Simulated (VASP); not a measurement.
Write the native input for VASP 6.6.1 that does the following.

| Item | Value |
| --- | --- |
| Task | relaxation of cell and atoms |
| Functional | PBEsol |
| Potentials or basis | VASP PAW PBE potentials, release 64 (W_sv, Se) |
| Cutoff | 600 eV |
| k mesh | 12 × 12 × 2 |
| Occupations | gaussian, width 0.02 eV |
| Spin | no spin polarisation |
| Target pressure | 5 GPa |
| Dipole correction | no |
| Further INCAR settings | ALGO = Normal; EDIFF = 1e-06; IBRION = 2; EDIFFG = -0.008; NSW = 70; ISIF = 3 |

The structure of WSe2 lies in POSCAR:

```
WSe2
1.0
    3.1774625158      0.0000000000      0.0000000000
   -1.5887312579      2.7517632583      0.0000000000
    0.0000000000      0.0000000000     12.4211206393
W Se
2 4
Direct
    0.6666666667      0.3333333333      0.7500000000
    0.3333333333      0.6666666667      0.2500000000
    0.3333333333      0.6666666667      0.8820413613
    0.6666666667      0.3333333333      0.3820413613
    0.3333333333      0.6666666667      0.6179586387
    0.6666666667      0.3333333333      0.1179586387
```

One way to write it, as run:

INCAR

```
SYSTEM = WSe2
PREC = Accurate
ENCUT = 600
EDIFF = 1E-6
ISMEAR = 0
SIGMA = 0.02
LREAL = .FALSE.
LASPH = .TRUE.
NELM = 60
ALGO = Normal
ISIF = 3
LWAVE = .FALSE.
LCHARG = .FALSE.
GGA = PS
IBRION = 2
NSW = 70
EDIFFG = -0.008
PSTRESS = 50.0
```

KPOINTS

```
regular mesh
0
G
  12 12 2
  0 0 0
```

Potentials or basis: VASP PAW PBE potentials, release 64 (W_sv, Se).

The run is started by

```console
$ cat potpaw_PBE.64/W_sv/POTCAR potpaw_PBE.64/Se/POTCAR > POTCAR
$ mpirun -np 1 vasp_std > vasp.out
```

Results of the run:

The relaxed volume is 18.58 Å³/atom and the relaxed cell is a = 3.225 Å, b = 3.225 Å, c = 12.376 Å, α = 90.00°, β = 90.00°, γ = 120.00°. The space group after relaxing (to 0.1 Å) is P6_3/mmc (No. 194) and the energy change on relaxing (the run minimises the enthalpy) is -49.8 meV/atom. The ionic steps are 14. The pressure after relaxing is 5.0 GPa and the largest force after relaxing is 0.004 eV/Å. The band gap on the k mesh is 0.68 eV (least direct gap 1.60 eV).

Caveat: the cell is relaxed towards a set pressure, so the run minimises the enthalpy, not the energy; the PAW data sets were made with another functional, which shifts forces and pressure a little; spin-orbit coupling is left out, which moves the levels of the heavy elements.

Run time: 17 min on 1 thread of Oxide Virtual Turin-like Processor, on a shared host, peak memory 0.33 GiB.
